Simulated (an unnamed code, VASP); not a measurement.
## Ni16H4C: VASP beside the unnamed code

The input INCAR:

```
SYSTEM = Ni16H4C
PREC = Accurate
ENCUT = 520
EDIFF = 1E-6
ISMEAR = 0
SIGMA = 0.1
LREAL = Auto
LASPH = .TRUE.
NELM = 150
ALGO = Normal
ISIF = 2
LWAVE = .FALSE.
LCHARG = .FALSE.
ISPIN = 2
MAGMOM = 0.6 0.6 0.6 0.6 0.6 0.6 0.6 0.6 0.6 0.6 0.6 0.6 0.6 0.6 0.6 0.6 0 0 0 0 0
LORBIT = 11
LMAXMIX = 4
LDIPOL = .TRUE.
IDIPOL = 3
DIPOL = 0.5 0.5 0.566
GGA = PE
IVDW = 12
NBANDS = 104
LUSENCCL = .FALSE.
```

Contents of KPOINTS:

```
Automatic mesh
0
G
  6 6 1
  0 0 0
```

Contents of POSCAR:

```
Ni16H4C
1.0
    4.9836885938      0.0000000000      0.0000000000
    2.4918442969      4.3160009268      0.0000000000
    0.0000000000      0.0000000000     26.1037470459
Ni C H
16 1 4
Direct
    0.0000000000      0.0000000000      0.3830867646
    0.5000000000      0.0000000000      0.3830867646
    0.0000000000      0.5000000000      0.3830867646
    0.5000000000      0.5000000000      0.3830867646
    0.1666666667      0.1666666667      0.4610289215
    0.6666666667      0.1666666667      0.4610289215
    0.1666666667      0.6666666667      0.4610289215
    0.6666666667      0.6666666667      0.4610289215
   -0.1666666667      0.3333333333      0.5389710785
    0.3333333333      0.3333333333      0.5389710785
   -0.1666666667      0.8333333333      0.5389710785
    0.3333333333      0.8333333333      0.5389710785
    0.0000000000      0.0000000000      0.6169132354
    0.5000000000      0.0000000000      0.6169132354
    0.0000000000      0.5000000000      0.6169132354
    0.5000000000      0.5000000000      0.6169132354
    0.1666666667      0.1666666667      0.7778096765
    0.1666666667      0.1666666667      0.8197576773
    0.3738156449      0.1666666667      0.7638270096
   -0.0404828973      0.3738150591      0.7638270096
    0.1666690096     -0.0404834830      0.7638270096
```

Input for the unnamed code:

```yaml
crystal:
  lattice:
    - [4.9836885938, 0.0, 0.0]
    - [2.4918442969, 4.3160009268, 0.0]
    - [0.0, 0.0, 26.1037470459]
  atoms:
    - { symbol: Ni, position: [0.0, 0.0, 0.3830867646], spin: 0.6 }
    - { symbol: Ni, position: [0.5, 0.0, 0.3830867646], spin: 0.6 }
    - { symbol: Ni, position: [0.0, 0.5, 0.3830867646], spin: 0.6 }
    - { symbol: Ni, position: [0.5, 0.5, 0.3830867646], spin: 0.6 }
    - { symbol: Ni, position: [0.1666666667, 0.1666666667, 0.4610289215], spin: 0.6 }
    - { symbol: Ni, position: [0.6666666667, 0.1666666667, 0.4610289215], spin: 0.6 }
    - { symbol: Ni, position: [0.1666666667, 0.6666666667, 0.4610289215], spin: 0.6 }
    - { symbol: Ni, position: [0.6666666667, 0.6666666667, 0.4610289215], spin: 0.6 }
    - { symbol: Ni, position: [-0.1666666667, 0.3333333333, 0.5389710785], spin: 0.6 }
    - { symbol: Ni, position: [0.3333333333, 0.3333333333, 0.5389710785], spin: 0.6 }
    - { symbol: Ni, position: [-0.1666666667, 0.8333333333, 0.5389710785], spin: 0.6 }
    - { symbol: Ni, position: [0.3333333333, 0.8333333333, 0.5389710785], spin: 0.6 }
    - { symbol: Ni, position: [0.0, 0.0, 0.6169132354], spin: 0.6 }
    - { symbol: Ni, position: [0.5, 0.0, 0.6169132354], spin: 0.6 }
    - { symbol: Ni, position: [0.0, 0.5, 0.6169132354], spin: 0.6 }
    - { symbol: Ni, position: [0.5, 0.5, 0.6169132354], spin: 0.6 }
    - { symbol: C, position: [0.1666666667, 0.1666666667, 0.7778096765] }
    - { symbol: H, position: [0.1666666667, 0.1666666667, 0.8197576773] }
    - { symbol: H, position: [0.3738156449, 0.1666666667, 0.7638270096] }
    - { symbol: H, position: [-0.0404828973, 0.3738150591, 0.7638270096] }
    - { symbol: H, position: [0.1666690096, -0.040483483, 0.7638270096] }
magnetization:
  spin_polarized: true
scf:
  occupations: { method: gaussian, width: 0.1 }
output:
  forces: true
  populations: true
hamiltonian:
  xc: pbe
  dispersion: d3bj
kpoints:
  mp_grid: { grid: [6, 6, 1] }
efield:
  axis: 3
  dipole_correction: true
```

Alike in both runs: task single point; functional PBE; dispersion D3(BJ); k mesh 6 × 6 × 1; occupations gaussian, width 0.1 eV; collinear spin.

|  | VASP | unnamed code |
| --- | --- | --- |
| version | VASP 6.6.1 | unnamed code |
| potentials or method | VASP PAW PBE potentials, release 64 (Ni, C, H) | scalar-relativistic, plane waves, PAW |
| plane-wave cutoff (eV) | 520 | 420 |
| valence electrons in the cell | 168 | 296 |

```csv
,VASP,unnamed code,unnamed code less VASP
gap on the k mesh at the Fermi level (eV),none,none,-
rms of the force components (eV/Å),0.089,0.089,0.0000
net moment per atom (μB),0.51,0.52,+0.009
size of the moment on the site where the two differ most (μB),0.71,0.75,+0.040
```

Site moments also hang on the region over which each program counts them. Atom by atom the forces differ by 0.006 eV/Å (rms over components). A gap of «none» marks a metal or a gap that the smearing closes. VASP's potentials hold 168 valence electrons a cell and the unnamed code's 296, so a difference there can come from the potentials and not from the codes. The unnamed code's warnings: structure snapped to symmetry.

Run times:

|  | VASP | unnamed code |
| --- | --- | --- |
| wall time | not given | 18 s |
| run on | 1 MPI rank | 8 threads |
| processor | Intel Xeon 8481C | AMD EPYC 9R45 (Zen 5) |
| GPUs | 1 NVIDIA H100 GPU | none |
| launch command | `mpirun -np 1 vasp_std > vasp.out` | `dft run input.yaml --threads 8 --pin off --max-ram 15360MiB --backend cpu --events-out ev --progress --plain --runs-dir out` |

Each time is that of a single run on a host shared with other jobs, which can slow it. A run may also have computed things that aren't shown. The unnamed code was a development build. These times show the scale of the cost.
